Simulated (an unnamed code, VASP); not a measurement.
BeH2: VASP beside the unnamed code

File INCAR:

```
SYSTEM = BeH2
ALGO = Normal ; EDIFF = 1E-7
EDIFFG = -0.08 ; ENCUT = 910
GGA = PE ; GGA_COMPAT = .False.
IBRION = 2 ; ISIF = 3
ISMEAR = 0 ; LASPH = .True.
LCHARG = .False. ; LREAL = .False.
LWAVE = .False. ; NELM = 120
NELMIN = 4 ; NSW = 36
PREC = Accurate ; SIGMA = 0.15
```

The input KPOINTS:

```
k-points
0
Gamma
  4 4 3
  0 0 0
```

Contents of POSCAR:

```
BeH2
1.0
    3.3664608500      0.0000000000      0.0000000000
   -1.6832304300      2.9154406200      0.0000000000
    0.0000000000      0.0000000000      4.8868713300
Be H
2 4
Direct
    0.0000000000      0.0000000000      0.7098052900
    0.0000000000      0.0000000000      0.2901947100
    0.5000000000      0.0000000000      0.0000000000
    0.0000000000      0.5000000000      0.0000000000
    0.5000000000      0.5000000000      0.0000000000
    0.0000000000      0.0000000000      0.0000000000
```

Input for the unnamed code:

```yaml
crystal:
  lattice:
    - [3.36646085, 0.0, 0.0]
    - [-1.68323043, 2.91544062, 0.0]
    - [0.0, 0.0, 4.88687133]
  atoms:
    - { symbol: Be, position: [0.0, 0.0, 0.70980529] }
    - { symbol: Be, position: [0.0, 0.0, 0.29019471] }
    - { symbol: H, position: [0.5, 0.0, 0.0] }
    - { symbol: H, position: [0.0, 0.5, 0.0] }
    - { symbol: H, position: [0.5, 0.5, 0.0] }
    - { symbol: H, position: [0.0, 0.0, 0.0] }
basis:
  ecutwfc: 420
kpoints:
  mp_grid: { grid: [4, 4, 3] }
hamiltonian:
  xc: pbe
scf:
  occupations: { method: gaussian, width: 0.15 }
  lower_state_search: "off"
output:
  forces: true
  stress: true
  eigenvalues: true
relax:
  adjacent_minimum: "off"
  f_tol: 0.08
  max_steps: 16
  cell: { stress_tol: 0.8 }
```

Alike in both runs: task relaxation of cell and atoms; functional PBE; k mesh 4 × 4 × 3; occupations gaussian, width 0.15 eV; no spin polarisation.

|  | VASP | unnamed code |
| --- | --- | --- |
| version | VASP 6.6.1 | unnamed code |
| potentials or method | VASP PAW PBE potentials, release 64 (Be, H_h), cutoff 910 eV | scalar-relativistic, plane waves, PAW |
| valence electrons in the cell | 8 | 8 |

The unnamed code gave:

| Item | Value |
| --- | --- |
| gap on the k mesh at the Fermi level, each at its own relaxed structure (eV) | none |
| relaxed volume (Å³/atom) | 5.80 |
| relaxed cell length with the largest relative difference (Å) | 2.714 |

Question: Which values does VASP return?

Answer: gap on the k mesh at the Fermi level, each at its own relaxed structure (eV): none; relaxed volume (Å³/atom): 5.70; relaxed cell length with the largest relative difference (Å): 2.687.

A gap of «none» marks a metal or a gap that the smearing closes.

The k mesh is coarse, so the values compare programs but aren't converged. Noted on VASP's run: the volume moved by over 15 %.

How long it took:

- unnamed code: 3 s of wall time on 1 thread of an Intel Xeon 6975P-C (Granite Rapids), started by `dft run input.yaml --threads 1 --pin off --max-ram 2560MiB --backend cpu --events-out ev --progress --plain --runs-dir out`.

Each run was timed once on a host shared with other jobs, which can slow it. The unnamed code's time covers its whole relaxation, of 9 steps. The unnamed code was a development build.
